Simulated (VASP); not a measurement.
# V: relaxation of cell and atoms with LDA

V:

```xyz
1
Lattice="-1.4661 1.4661 1.4661 1.4661 -1.4661 1.4661 1.4661 1.4661 -1.4661" Properties=species:S:1:pos:R:3 pbc="T T T"
V     0.0000    0.0000    0.0000
```

| Quantity | Value |
| --- | --- |
| Program | VASP 6.6.1 |
| Task | relaxation of cell and atoms |
| Functional | LDA |
| Potentials or basis | VASP PAW LDA potentials, release 64 (V_sv) |
| Cutoff | 500 eV |
| k mesh | 20 × 20 × 20 |
| Occupations | gaussian, width 0.1 eV |
| Spin | no spin polarisation |
| Dipole correction | no |
| Further INCAR settings | ALGO = Normal; EDIFF = 1e-07; IBRION = 2; EDIFFG = -0.005; NSW = 100; ISIF = 3 |

* Relaxed volume: 12.56 Å³/atom
* Relaxed cell: a = 2.536 Å, b = 2.536 Å, c = 2.536 Å, α = 109.47°, β = 109.47°, γ = 109.47°
* Space group after relaxing (to 0.1 Å): Im-3m (No. 229)
* Energy gained by relaxing: 0.1 meV/atom
* Ionic steps: 3
* Pressure after relaxing: 0.0 GPa
* Band gap on the k mesh: zero (an odd number of electrons rules out a gap without spin polarisation)

The path:
```csv
step,energy change (eV),largest force (eV/Å),pressure (GPa),volume (Å³)
1,0.0000,0.0000,-0.86,12.61
2,0.0002,0.0000,1.27,12.48
3,-0.0001,0.0000,-0.01,12.56
```

Final structure:
```
V
1.0
    -1.46422    1.46422    1.46422
     1.46422   -1.46422    1.46422
     1.46422    1.46422   -1.46422
V
1
Direct
  0.00000 0.00000 0.00000
```

Levels at points of the mesh, in eV from the Fermi level:
| k point | band 4 | band 5 | band 6 | band 7 | band 8 | band 9 |
| --- | --- | --- | --- | --- | --- | --- |
| (0.00, 0.00, 0.00) | -36.46 | -6.65 | 0.40 | 0.40 | 0.40 | 2.58 |
| (0.50, 0.00, 0.00) | -36.47 | -3.42 | -1.30 | 2.02 | 2.60 | 2.98 |
| (0.50, 0.50, 0.50) | -37.24 | -3.35 | -3.35 | 4.08 | 4.08 | 4.08 |

Run time: 25 s on 1 thread of Intel Xeon 8481C, with other jobs on the host, peak memory 0.15 GiB.
